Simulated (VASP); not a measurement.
Input of a VASP 6.6.1 run:

The input INCAR:

```
SYSTEM = AcSb
PREC = Accurate ; ENCUT = 500
EDIFF = 1E-6 ; ISMEAR = 0
SIGMA = 0.05 ; LREAL = .False.
LASPH = .True. ; NELM = 200
ALGO = Normal ; ISIF = 2
LWAVE = .False. ; LCHARG = .False.
GGA = PS ; NBANDS = 15
GGA_COMPAT = .False. ; LMAXMIX = 6
```

File KPOINTS:

```
regular mesh
0
Gamma
  6 6 6
  0 0 0
```

File POSCAR:

```
AcSb
1.0
    0.0000000000      3.6874940464      3.6874940464
    3.6874940464      0.0000000000      3.6874940464
    3.6874940464      3.6874940464      0.0000000000
Ac Sb
1 1
Direct
    0.0000000000      0.0000000000      0.0000000000
    0.2500000000      0.2500000000      0.2500000000
```

Potentials or basis: VASP PAW PBE potentials, release 64 (Ac, Sb).

Launch:

```sh
$ cat potpaw_PBE.64/Ac/POTCAR potpaw_PBE.64/Sb/POTCAR > POTCAR
$ mpirun -np 1 vasp_std > vasp.out
```

Question: What does it give for the band gap on the k mesh?

Answer: 1.23 eV.

Question: Predict the pressure.

Answer: 0.8 GPa.

Caveat: the PAW data sets were made with another functional, which shifts forces and pressure a little; spin-orbit coupling is left out, which moves the levels of the heavy elements. A k mesh can miss the band edges.

Timing: the PBEsol single point behind this (2 atoms in its input) took 30 s on one MPI rank of Intel Xeon Platinum 8259CL (Skylake/Cascade Lake). The host was shared with other jobs, which can slow a run.
